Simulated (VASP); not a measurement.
Write the native input for VASP 6.6.1 that does the following.

- Task: single point
- Functional: PBE
- Potentials or basis: VASP PAW PBE potentials, release 64 (H, Mo_sv)
- Cutoff: 520 eV
- k mesh: 6 × 6 × 6
- Occupations: gaussian, width 0.1 eV
- Spin: no spin polarisation
- Dipole correction: no
- Further INCAR settings: ALGO = Normal; EDIFF = 1e-07; NBANDS = 24

The structure of Mo2H3 lies in POSCAR:

```
Mo2H3
1.0
    3.4664818468      0.0000000000      0.0000000000
    0.0000000000      3.4664818468      0.0000000000
    0.0000000000      0.0000000000      3.4664818468
H Mo
3 2
Direct
    0.5000000000      0.0000000000      0.0000000000
    0.0000000000      0.5000000000      0.0000000000
    0.0000000000      0.0000000000      0.5000000000
    0.5000000000      0.5000000000      0.5000000000
    0.0000000000      0.0000000000      0.0000000000
```

The cell was generated, and may not be a known phase.

These files were run (other wordings do the same):

INCAR

```
SYSTEM = Mo2H3
ALGO = Normal
EDIFF = 1E-7
ENCUT = 520
GGA = PE
ISIF = 2
ISMEAR = 0
LASPH = .TRUE.
LCHARG = .FALSE.
LREAL = .FALSE.
LWAVE = .FALSE.
NBANDS = 24
NELM = 100
PREC = Accurate
SIGMA = 0.1
```

KPOINTS

```
k-points
0
G
  6 6 6
  0 0 0
```

Potentials or basis: VASP PAW PBE potentials, release 64 (H, Mo_sv).

Launch:

```bash
$ cat potpaw_PBE.64/H/POTCAR potpaw_PBE.64/Mo_sv/POTCAR > POTCAR
$ mpirun -np 1 vasp_std > vasp.out
```

It gave:

```yaml
Pressure: 0.2 GPa
Band_gap_on_the_k_mesh: zero (an odd number of electrons rules out a gap without spin polarisation)
```

Caveat: an odd number of electrons without spin polarisation forces a metal; a magnetic or distorted state may lie lower.

It took 18 s on 1 thread of Intel Xeon 8481C, with other jobs on the host, peak memory 0.16 GiB.
